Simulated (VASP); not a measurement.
# Li2O: single point with PBE

Li2O:

```xyz
3
Lattice="0.0000 2.2722 2.3859 2.2722 0.0000 2.3859 2.2722 2.2722 0.0000" Properties=species:S:1:pos:R:3 pbc="T T T"
Li    1.1361    1.1361    1.1929
Li    3.4084    3.4084    3.5788
O     0.0000    0.0000    0.0000
```

This cell differs from its parent crystal: ratio of the length along z to the lengths across it x 1.05, volume and fractional coordinates fixed.

- Program: VASP 6.6.1
- Task: single point
- Functional: PBE
- Potentials or basis: VASP PAW PBE potentials, release 64 (Li_sv, O)
- Cutoff: 750 eV
- k mesh: 10 × 10 × 10
- Occupations: gaussian, width 0.05 eV
- Spin: no spin polarisation
- Dipole correction: no
- Further INCAR settings: ALGO = Normal; EDIFF = 1e-06; NBANDS = 13

```json
{
  "Pressure": "0.0 GPa",
  "Band gap on the k mesh": "4.87 eV (least direct gap 5.22 eV)"
}
```

Stress tensor (GPa, compression positive):
```
 3.14  0.00  0.00
 0.00  3.14  0.00
 0.00  0.00 -6.22
```

Levels at points of the mesh, in eV from the valence-band top:
```tsv
k point	band 2	band 3	band 4	band 5	band 6	band 7	band 8	band 9	band 10	band 11
(0.00, 0.00, 0.00)	-42.73	-15.51	-0.16	0.00	0.00	5.22	11.74	11.74	12.20	17.89
(0.50, 0.00, 0.00)	-42.88	-15.28	-2.83	-0.63	-0.37	9.16	9.68	11.76	12.34	17.70
(0.50, 0.50, 0.00)	-42.80	-15.29	-1.75	-1.26	-1.26	5.03	13.60	13.60	14.10	15.90
(0.50, 0.00, 0.50)	-42.84	-15.20	-1.61	-1.53	-1.50	4.87	12.89	13.94	14.95	15.58
```

It used 37 s of CPU time on 1 thread of Intel Xeon 8259CL, on a shared host.

Caveat: the stress differs along the axes, from -6 to 3 GPa. A k mesh can miss the band edges.
